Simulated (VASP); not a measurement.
# GeSb4Te4 (P-3m1) in VASP: notebook

The runs below take GeSb4Te4 through single point, with PBE.

Program: VASP 6.6.1. These are calculated values, not measurements. Logs are shortened: lines on timing, memory, paths and dates and some standing lists are left out, and cuts for length are marked.

### 1 The cell of the first run

It takes space group P-3m1 (No. 164, trigonal). Conventional cell: a = 3.984 Å, b = 3.984 Å, c = 18.355 Å, α = 90.00°, β = 90.00°, γ = 120.00°. Ge (site symmetry -3m) has 6 Te at 2.89 Å within 3.8 Å. Sb (site symmetry 3m) has 3 Sb at 2.81 Å and 3 Te at 3.59 Å within 3.7 Å. Within 3.8 Å of Sb (site symmetry 3m) lie 6 Te at 2.91 to 3.11 Å. Within 3.8 Å of Te (site symmetry 3m) lie 3 Ge at 2.89 Å and 3 Sb at 3.11 Å. Te (site symmetry 3m) has 6 Sb at 2.91 to 3.59 Å within 3.8 Å.

### 2 Single point, PBE (strain -0.080 along x and y, +0.040 along z)

INCAR

```
PREC     = Accurate       # precision mode
ENCUT    = 520            # plane-wave cutoff, eV
EDIFF    = 1E-6           # SCF threshold, eV
ISMEAR   = 0              # smearing method
SIGMA    = 0.03           # smearing width, eV
LREAL    = F              # projectors in reciprocal space
LASPH    = T              # aspherical terms in the spheres
NELM     = 100            # most SCF steps
ALGO     = Normal         # electronic algorithm
ISIF     = 2              # what is computed and relaxed
LWAVE    = F              # write WAVECAR
LCHARG   = F              # write CHGCAR
GGA      = PE             # functional
NBANDS   = 39             # bands
```

KPOINTS

```
Automatic mesh
0
Gamma
  12 12 2
```

POSCAR

```
GeSb4Te4
1.0
    3.9835859787      0.0000000000      0.0000000000
   -1.9917929893      3.4498866557      0.0000000000
    0.0000000000      0.0000000000     18.3545527702
Ge Sb Te
1 4 4
Direct
    0.0000000000      0.0000000000      0.0000000000
    0.3333333333      0.6666666667      0.5440991995
    0.6666666667      0.3333333333      0.4559008005
    0.6666666667      0.3333333333      0.7907683463
    0.3333333333      0.6666666667      0.2092316537
    0.3333333333      0.6666666667      0.9045184749
    0.6666666667      0.3333333333      0.0954815251
    0.0000000000      0.0000000000      0.6939667076
    0.0000000000      0.0000000000      0.3060332924
```

Potentials or basis: VASP PAW PBE potentials, release 64 (Ge_d, Sb, Te).

Launch:

```
$ cat potpaw_PBE.64/Ge_d/POTCAR potpaw_PBE.64/Sb/POTCAR potpaw_PBE.64/Te/POTCAR > POTCAR
$ mpirun -np 1 vasp_std > vasp.out
```

OUTCAR:

```text
PREC = Accurate
   ENCUT = 520
   EDIFF = 1E-6
   ISMEAR = 0
   LREAL = F
   LASPH = T
   NELM = 100
   ISIF = 2
   GGA = PE

 ion  position               nearest neighbor table
   1  0.000  0.000  0.000-   6 2.89   7 2.89   6 2.89   7 2.89   7 2.89   6 2.89
   2  0.333  0.667  0.544-   3 2.81   3 2.81   3 2.81   8 3.59   8 3.59   8 3.59
   3  0.667  0.333  0.456-   2 2.81   2 2.81   2 2.81   9 3.59   9 3.59   9 3.59
   4  0.667  0.333  0.791-   8 2.91   8 2.91   8 2.91   6 3.11   6 3.11   6 3.11
   5  0.333  0.667  0.209-   9 2.91   9 2.91   9 2.91   7 3.11   7 3.11   7 3.11
   6  0.333  0.667  0.905-   1 2.89   1 2.89   1 2.89   4 3.11   4 3.11   4 3.11
   7  0.667  0.333  0.095-   1 2.89   1 2.89   1 2.89   5 3.11   5 3.11   5 3.11
   8  0.000  0.000  0.694-   4 2.91   4 2.91   4 2.91   2 3.59   2 3.59   2 3.59
   9  0.000  0.000  0.306-   5 2.91   5 2.91   5 2.91   3 3.59   3 3.59   3 3.59

  LATTYP: Found a hexagonal cell.
 ALAT       =     3.9835859787
 C/A-ratio  =     4.6075452791

  Lattice vectors:

 A1 = (   3.9835859787,   0.0000000000,   0.0000000000)
 A2 = (  -1.9917929893,   3.4498866557,   0.0000000000)
 A3 = (   0.0000000000,   0.0000000000,  18.3545527702)

Analysis of symmetry for initial positions (statically):
=====================================================================
 Subroutine PRICEL returns:
 Original cell was already a primitive cell.

 Routine SETGRP: Setting up the symmetry group for a
 hexagonal supercell.

 Subroutine GETGRP returns: Found 12 space group operations
 (whereof 12 operations were pure point group operations)
 out of a pool of 24 trial point group operations.

The static configuration has the point symmetry D_3d.

Analysis of symmetry for dynamics (positions and initial velocities):
=====================================================================
 Subroutine PRICEL returns:
 Original cell was already a primitive cell.

 Routine SETGRP: Setting up the symmetry group for a
 hexagonal supercell.

 Subroutine GETGRP returns: Found 12 space group operations
 (whereof 12 operations were pure point group operations)
 out of a pool of 24 trial point group operations.

The dynamic configuration has the point symmetry D_3d.

 Subroutine INISYM returns: Found 12 space group operations
 (whereof 12 operations are pure point group operations),
 and found     1 'primitive' translations

----------------------------------------------------------------------------------------

                                     Primitive cell

  volume of cell :     252.2452

  direct lattice vectors                    reciprocal lattice vectors
     3.983585979  0.000000000  0.000000000     0.251030103  0.144932298  0.000000000
    -1.991792989  3.449886656  0.000000000     0.000000000  0.289864596  0.000000000
     0.000000000  0.000000000 18.354552770     0.000000000  0.000000000  0.054482395

  length of vectors
     3.983585979  3.983585979 18.354552770     0.289864596  0.289864596  0.054482395

  position of ions in fractional coordinates (direct lattice)
     0.000000000  0.000000000  0.000000000
     0.333333333  0.666666667  0.544099200
     0.666666667  0.333333333  0.455900800
     0.666666667  0.333333333  0.790768346
     0.333333333  0.666666667  0.209231654
     0.333333333  0.666666667  0.904518475
     0.666666667  0.333333333  0.095481525
     0.000000000  0.000000000  0.693966708
     0.000000000  0.000000000  0.306033292

  ion indices of the primitive-cell ions
   primitive index   ion index
                 1           1
                 2           2
                 3           3
                 4           4
                 5           5
                 6           6
                 7           7
                 8           8
                 9           9

----------------------------------------------------------------------------------------

 KPOINTS: Automatic mesh

Automatic generation of k-mesh.
 Grid dimensions read from file:
 generate k-points for:   12   12    2

 Generating k-lattice:

  Cartesian coordinates                     Fractional coordinates (reciprocal lattice)
     0.020919175  0.012077691  0.000000000     0.083333333 -0.000000000  0.000000000
     0.000000000  0.024155383  0.000000000     0.000000000  0.083333333  0.000000000
     0.000000000  0.000000000  0.027241198     0.000000000  0.000000000  0.500000000

  Length of vectors
     0.024155383  0.024155383  0.027241198

  Shift w.r.t. Gamma in fractional coordinates (k-lattice)
     0.000000000  0.000000000  0.000000000

 Subroutine IBZKPT returns following result:
 ===========================================

 Found     38 irreducible k-points:

 Following reciprocal coordinates:
            Coordinates               Weight
  0.000000  0.000000  0.000000      1.000000
  0.083333 -0.000000  0.000000      6.000000
  0.166667  0.000000  0.000000      6.000000
  0.250000  0.000000  0.000000      6.000000
  0.333333  0.000000  0.000000      6.000000
  0.416667  0.000000  0.000000      6.000000
[... 16 lines left out ...]
  0.250000  0.000000  0.500000      6.000000
  0.333333  0.000000  0.500000      6.000000
 [... further k-points ...]
   k-points           NKPTS =     38   k-points in BZ     NKDIM =     38   number of bands    NBANDS=     39
   number of dos      NEDOS =    301   number of ions     NIONS =      9
   total plane-waves  NPLWV = 126000
   dimension x,y,z NGX =    30 NGY =   30 NGZ =  140
   dimension x,y,z NGXF=    60 NGYF=   60 NGZF=  280
   ions per type =               1   4   4
   NGX,Y,Z   is equivalent  to a cutoff of  12.52, 12.52, 12.68 a.u.
   NGXF,Y,Z  is equivalent  to a cutoff of  25.04, 25.04, 25.36 a.u.
 SYSTEM =  unknown system
   PREC   = accura    normal or accurate (medium, high low for compatibility)
   ISTART =      0    job   : 0-new  1-cont  2-samecut
   ICHARG =      2    charge: 1-file 2-atom 10-const
   ISPIN  =      1    spin polarized calculation?
   LNONCOLLINEAR =      F non collinear calculations
   LSORBIT =      F    spin-orbit coupling
   LASPH  =      T    aspherical Exc in radial PAW
   ENCUT  =  520.0 eV  38.22 Ry    6.18 a.u.   7.41  7.41 34.13*2*pi/ulx,y,z
   NELM   =    100;   NELMIN=  2; NELMDL= -5     # of ELM steps
   EDIFF  = 0.1E-05   stopping-criterion for ELM
   LREAL  =      F    real-space projection
   EDIFFG = 0.1E-04   stopping-criterion for IOM
   NSW    =      0    number of steps for IOM
   IBRION =     -1    ionic relax: 0-MD 1-quasi-New 2-CG
   NFREE  =      0    steps in history (QN), initial steepest desc. (CG)
   ISIF   =      2    stress and relaxation
   ISYM   =      2    0-nonsym 1-usesym 2-fastsym
   POTIM  = 0.5000    time-step for ionic-motion
   TEBEG  =    0.0;   TEEND  =   0.0 temperature during run
   PSTRESS=    0.0 pullay stress
   NELECT =      58.0000    total number of electrons
   NUPDOWN=      -1.0000    fix difference up-down
   EMIN   =  10.00;   EMAX   =-10.00  energy-range for DOS
   EFERMI =   0.00;   METHOD = LEGACY
   ISMEAR =     0;   SIGMA  =   0.03  broadening in eV -4-tet -1-fermi 0-gaus
   EFERMI_NEDOS =   21; number of points for ismear=-14 and -15
   IALGO  =     38    algorithm
   IMIX   =      4    mixing-type and parameters
     AMIX     =   0.40;   BMIX     =  1.00
     AMIX_MAG =   1.60;   BMIX_MAG =  1.00
  volume/ion in A,a.u.               =      28.03       189.14
  Fermi-wavevector in a.u.,A,eV,Ry     =   1.002944  1.895289 13.686047  1.005896
  Thomas-Fermi vector in A             =   2.135464
   LORBIT       =      0    0 simple, 1 ext, 2 COOP (PROOUT), +10 PAW based schemes
   GGA     = PE    functional components
   LHFCALC =     F    Hartree Fock is set to
   AEXX    =    0.0000 exact exchange contribution
   IVDW    =     0    specifies the selected vdW correction
   LEPSILON=     F    determine dielectric tensor
   LRPA    =     F    only Hartree local field effects (RPA)
 non-spin polarized calculation
 Gauss-broadening in eV      SIGMA  =   0.03
  energy-cutoff  :      520.00
  volume of cell :      252.25
 maximum number of plane-waves:      6843
 NGX is ok and might be reduce to    30

 number of electron      58.0000016 magnetization

 Free energy of the ion-electron system (eV)
  ---------------------------------------------------
  ext. energy  EPLUGINS =         0.00000000
  ---------------------------------------------------
  free energy    TOTEN  =       -33.35847059 eV

  energy without entropy =      -33.35695317  energy(sigma->0) =      -33.35771188

 E-fermi :   7.7217     XC(G=0):  -9.8312

 val. band max:        7.7113197491   @ k =   0.0833  -0.0000   0.0000
 cond. band min:       7.7224101846   @ k =   0.3333   0.0833   0.5000
 fundamental gap:      0.0110904355
 Fermi energy:         7.7216906189

 k-point     1 :       0.0000    0.0000    0.0000
  band No.  band energies     occupation
      1     -17.1632      2.00000
      2     -17.1632      2.00000
      3     -17.1586      2.00000
      4     -17.1505      2.00000
      5     -17.1505      2.00000
      6      -6.2626      2.00000
[... 31 lines left out ...]
     38       9.9221      0.00000
     39      10.4533      0.00000

 k-point     2 :       0.0833   -0.0000    0.0000
  band No.  band energies     occupation
      1     -17.1635      2.00000
      2     -17.1631      2.00000
      3     -17.1584      2.00000
      4     -17.1506      2.00000
      5     -17.1503      2.00000
      6      -6.1859      2.00000
[... 913 lines left out ...]
     38      11.0908      0.00000
     39      11.2975      0.00000

 k-point    24 :       0.3333    0.0000    0.5000
  band No.  band energies     occupation
      1     -17.1674      2.00000
      2     -17.1629      2.00000
      3     -17.1566      2.00000
      4     -17.1506      2.00000
      5     -17.1470      2.00000
      6      -5.0852      2.00000
[... 31 lines left out ...]
     38      10.8027      0.00000
     39      10.8281      0.00000

 [... further k-points ...]

------------------------ aborting loop because EDIFF is reached ----------------------------------------

  FORCE on cell =-STRESS in cart. coord.  units (eV):
  Direction    XX          YY          ZZ          XY          YZ          ZX
  --------------------------------------------------------------------------------------
  -------------------------------------------------------------------------------------
  Total       14.3319908     14.3319908      8.0119380      0.0000000      0.0000000     -0.0000000
  in kB       91.0320396     91.0320396     50.8891660      0.0000000      0.0000000     -0.0000000
  external PRESSURE =      77.6510817 kB  Pullay stress =       0.0000000 kB

 VOLUME and BASIS-vectors are now :
 -----------------------------------------------------------------------------
  energy-cutoff  :      520.00
  volume of cell :      252.25
      direct lattice vectors                 reciprocal lattice vectors
     3.983585979  0.000000000  0.000000000     0.251030103  0.144932298  0.000000000
    -1.991792989  3.449886656  0.000000000     0.000000000  0.289864596  0.000000000
     0.000000000  0.000000000 18.354552770     0.000000000  0.000000000  0.054482395

 POSITION                                       TOTAL-FORCE (eV/Angst)
 -----------------------------------------------------------------------------------
      0.00000      0.00000      0.00000        -0.000000      0.000000      0.000000
     -0.00000      2.29992      9.98670        -0.000000      0.000000      0.733170
      1.99179      1.14996      8.36786         0.000000     -0.000000     -0.733170
      1.99179      1.14996     14.51420        -0.000000     -0.000000      0.452659
     -0.00000      2.29992      3.84035         0.000000      0.000000     -0.452659
     -0.00000      2.29992     16.60203        -0.000000      0.000000      0.047652
      1.99179      1.14996      1.75252         0.000000     -0.000000     -0.047652
      0.00000      0.00000     12.73745        -0.000000     -0.000000     -0.664892
      0.00000      0.00000      5.61710         0.000000      0.000000      0.664892
 -----------------------------------------------------------------------------------
    total drift:                                0.000000     -0.000000      0.000000

  FREE ENERGIE OF THE ION-ELECTRON SYSTEM (eV)
  ---------------------------------------------------
  free  energy   TOTEN  =       -33.3584705941 eV

  energy  without entropy=      -33.3569531747  energy(sigma->0) =      -33.35771188
```

It took 7.6 min on 1 thread of Intel Xeon Platinum 8259CL at 2.50GHz (Skylake/Cascade Lake), shared host; peak memory 0.56 GiB.

What came out:

| Item | Value |
| --- | --- |
| Free energy | -33.3585 eV |
| Pressure | 7.8 GPa |
| Largest force | 0.733 eV/Å |
| Band gap on the k mesh | zero (bands 29 and 30 overlap by 1.07 eV) |

Forces on the atoms (eV/Å):
```
Ge   0.000  0.000  0.000
Sb   0.000  0.000  0.733
Sb   0.000  0.000 -0.733
Sb   0.000  0.000  0.453
Sb   0.000  0.000 -0.453
Te   0.000  0.000  0.048
Te   0.000  0.000 -0.048
Te   0.000  0.000 -0.665
Te   0.000  0.000  0.665
```

Stress tensor (GPa, compression positive):
```
9.10 0.00 0.00
0.00 9.10 0.00
0.00 0.00 5.09
```

Levels at points of the mesh, in eV from the Fermi level:
| k point | band 26 | band 27 | band 28 | band 29 | band 30 | band 31 | band 32 | band 33 |
| --- | --- | --- | --- | --- | --- | --- | --- | --- |
| (0.00, 0.00, 0.00) | -0.58 | -0.52 | -0.46 | 0.78 | 0.78 | 1.06 | 1.15 | 1.36 |
| (0.50, 0.00, 0.00) | -2.18 | -1.53 | -1.35 | -1.14 | -0.28 | 1.02 | 1.03 | 1.22 |
| (0.00, 0.00, 0.50) | -0.60 | -0.60 | 0.10 | 0.72 | 0.85 | 0.85 | 1.24 | 1.24 |
| (0.50, 0.00, 0.50) | -2.39 | -2.16 | -1.43 | -0.55 | 0.38 | 0.57 | 0.82 | 1.01 |

Caveat: the cell differs from its parent crystal (strain -0.080 along x and y, +0.040 along z); the cell stands under pressure; spin-orbit coupling is left out, which moves the levels of the heavy elements.

### 3 Single point, PBE (strain -0.080 along x and y, +0.080 along z)

INCAR

```
PREC = Accurate ; ENCUT = 520
EDIFF = 1E-7 ; ISMEAR = 0
SIGMA = 0.03 ; LREAL = False
LASPH = True ; NELM = 100
ALGO = Normal ; ISIF = 2
LWAVE = False ; LCHARG = False
GGA = PE ; NBANDS = 39
```

KPOINTS

```
regular mesh
0
Gamma
  12 12 2
```

Edit POSCAR of step 2 so:

```diff
@@ -4,3 +4,3 @@
    -1.9917929893      3.4498866557      0.0000000000
-    0.0000000000      0.0000000000     18.3545527702
+    0.0000000000      0.0000000000     19.0604971075
 Ge Sb Te
```

Potentials or basis: VASP PAW PBE potentials, release 64 (Ge_d, Sb, Te).

Launch:

```
$ cat potpaw_PBE.64/Ge_d/POTCAR potpaw_PBE.64/Sb/POTCAR potpaw_PBE.64/Te/POTCAR > POTCAR
$ mpirun -np 1 vasp_std > vasp.out
```

Run time: 11 min. Hardware: 1 thread of Intel Xeon Platinum 8259CL at 2.50GHz (Skylake/Cascade Lake), shared host; peak memory 0.57 GiB.

The run converged. Its results:

```
Free energy            : -33.5443 eV
Pressure               : 4.7 GPa
Largest force          : 0.243 eV/Å
Band gap on the k mesh : zero (bands 29 and 30 overlap by 1.35 eV)
```

Forces on the atoms (eV/Å):
```
Ge   0.000  0.000  0.000
Sb   0.000  0.000  0.243
Sb   0.000  0.000 -0.243
Sb   0.000  0.000  0.242
Sb   0.000  0.000 -0.242
Te   0.000  0.000  0.049
Te   0.000  0.000 -0.049
Te   0.000  0.000 -0.220
Te   0.000  0.000  0.220
```

Stress tensor (GPa, compression positive):
```
6.47 0.00 0.00
0.00 6.47 0.00
0.00 0.00 1.16
```

Levels at points of the mesh, in eV from the Fermi level:
```csv
k point,band 27,band 28,band 29,band 30,band 31,band 32
"(0.00, 0.00, 0.00)",-0.30,-0.30,1.03,1.03,1.10,1.27
"(0.50, 0.00, 0.00)",-1.39,-1.30,-1.13,-0.32,1.04,1.11
"(0.00, 0.00, 0.50)",-0.31,0.22,0.66,1.08,1.08,1.42
"(0.50, 0.00, 0.50)",-2.08,-1.22,-0.60,0.33,0.50,0.85
```

Caveat: the cell differs from its parent crystal (strain -0.080 along x and y, +0.080 along z); the stress differs along the axes, from 1 to 6 GPa; spin-orbit coupling is left out, which moves the levels of the heavy elements; this functional lacks dispersion, which binds layers or chains, so the pressure and a relaxed spacing across them are unreliable.

### 4 Single point, PBE (strain +0.000 along x and y, -0.080 along z)

INCAR

```
ALGO = Normal
EDIFF = 1E-6
ENCUT = 520
GGA = PE
ISIF = 2
ISMEAR = 0
LASPH = T
LCHARG = F
LREAL = F
LWAVE = F
NBANDS = 39
NELM = 80
PREC = Accurate
SIGMA = 0.03
```

KPOINTS

```
k-points
0
Gamma
  12 12 2
```

Edit POSCAR of step 3 so:

```diff
@@ -2,5 +2,5 @@
 1.0
-    3.9835859787      0.0000000000      0.0000000000
-   -1.9917929893      3.4498866557      0.0000000000
-    0.0000000000      0.0000000000     19.0604971075
+    4.3299847595      0.0000000000      0.0000000000
+   -2.1649923797      3.7498767997      0.0000000000
+    0.0000000000      0.0000000000     16.2367197583
 Ge Sb Te
```

Launch:

```
$ cat potpaw_PBE.64/Ge_d/POTCAR potpaw_PBE.64/Sb/POTCAR potpaw_PBE.64/Te/POTCAR > POTCAR
$ mpirun -np 1 vasp_std > vasp.out
```

It took 5.6 min on 1 thread of Intel Xeon Platinum 8259CL at 2.50GHz (Skylake/Cascade Lake), shared host; peak memory 0.58 GiB.

The run converged. Its results:

```
Free energy            : -33.9660 eV
Pressure               : 4.7 GPa
Largest force          : 0.729 eV/Å
Band gap on the k mesh : zero (bands 29 and 30 overlap by 0.13 eV)
```

Forces on the atoms (eV/Å):
```
Ge   0.000  0.000  0.000
Sb   0.000  0.000  0.723
Sb   0.000  0.000 -0.723
Sb   0.000  0.000  0.227
Sb   0.000  0.000 -0.227
Te   0.000  0.000  0.043
Te   0.000  0.000 -0.043
Te   0.000  0.000 -0.729
Te   0.000  0.000  0.729
```

Stress tensor (GPa, compression positive):
```
3.87 0.00 0.00
0.00 3.87 0.00
0.00 0.00 6.24
```

Levels at points of the mesh, in eV from the Fermi level:
```csv
k point,band 26,band 27,band 28,band 29,band 30,band 31,band 32,band 33
"(0.00, 0.00, 0.00)",-1.39,-1.29,-1.16,-0.17,-0.03,-0.03,0.42,0.90
"(0.50, 0.00, 0.00)",-1.75,-1.72,-1.02,-0.46,1.02,1.10,1.19,1.20
"(0.00, 0.00, 0.50)",-1.43,-1.35,-1.17,-0.20,0.12,0.12,0.47,0.60
"(0.50, 0.00, 0.50)",-2.06,-1.48,-1.48,-0.19,0.25,0.69,1.56,1.96
```

Caveat: the cell differs from its parent crystal (strain +0.000 along x and y, -0.080 along z); the cell stands under pressure; spin-orbit coupling is left out, which moves the levels of the heavy elements.

### 5 The runs side by side

```tsv
cell	gap on the mesh (eV)	pressure (GPa)	largest force (eV/Å)
a = 3.984, b = 3.984, c = 18.355 Å, angles 90.0, 90.0, 120.0°, 9 atoms	none	7.8	0.73
a = 3.984, b = 3.984, c = 19.060 Å, angles 90.0, 90.0, 120.0°, 9 atoms	none	4.7	0.24
a = 4.330, b = 4.330, c = 16.237 Å, angles 90.0, 90.0, 120.0°, 9 atoms	none	4.7	0.73
```

Alike in all rows: task single point; level PBE; potentials or basis VASP PAW PBE potentials, release 64 (Ge_d, Sb, Te); no spin polarisation; k mesh 12 × 12 × 2; cutoff (eV) 520; smearing gaussian 0.03 eV.

Caveats: spin-orbit coupling is left out, which moves the levels of the heavy elements; the cell stands under pressure (at least some runs); the stress differs along the axes, from 1 to 6 GPa (at least some runs); this functional lacks dispersion, which binds layers or chains, so the pressure and a relaxed spacing across them are unreliable (at least some runs).

Absolute energies hang on the potentials; compare differences alone.

The gap in the log of VASP goes by the Fermi energy; the results here count the filled bands.